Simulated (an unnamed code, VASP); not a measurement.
**KScSe2: VASP beside the unnamed code**

```
K Se Sc
1.0
     4.24123    0.00000    0.00000
     0.00000    4.24123    0.00000
     0.00000    0.00000   12.43513
K Se Sc
2 4 2
Direct
  0.50000 0.00000 0.88655
  0.00000 0.50000 0.11345
  0.50000 0.00000 0.17688
  0.00000 0.50000 0.39865
  0.50000 0.00000 0.60135
  0.00000 0.50000 0.82312
  0.50000 0.00000 0.37578
  0.00000 0.50000 0.62422
```

Alike in both runs: task single point; functional PBE; k mesh 6 × 6 × 2; no spin polarisation.

```csv
,VASP,unnamed code
version,VASP 6.6.1,unnamed code
potentials or method,"VASP PAW PBE potentials, release 64 (K_sv, Se, Sc_sv)","plane waves, PAW"
plane-wave cutoff (eV),520,420
occupations,"gaussian, width 0.01 eV",fixed
valence electrons in the cell,64,104
```

|  | VASP | unnamed code | unnamed code less VASP |
| --- | --- | --- | --- |
| gap on the k mesh at the Fermi level (eV) | 0.44 | 0.45 | +0.009 |
| pressure (GPa) | -1.1 | -1.3 | -0.13 |
| rms of the force components (eV/Å) | 0.063 | 0.072 | +0.0090 |

VASP's potentials hold 64 valence electrons a cell and the unnamed code's 104, so a difference there can come from the potentials and not from the codes.

Cost of the runs:

|  | VASP | unnamed code |
| --- | --- | --- |
| wall time | not given | 7.3 s |
| run on | 1 core | 2 threads |
| processor | Intel Xeon 6975P-C (Granite Rapids) | Arm Neoverse V1 |
| launch command | `mpirun -np 1 vasp_std > vasp.out` | `dft run input.yaml --threads 2 --pin off --max-ram 3686MiB --backend cpu --events-out ev --progress --plain --runs-dir out` |

Each time is that of a single run on a shared host, so it is rough. A run may also have computed things that aren't shown. The unnamed code was a development build.
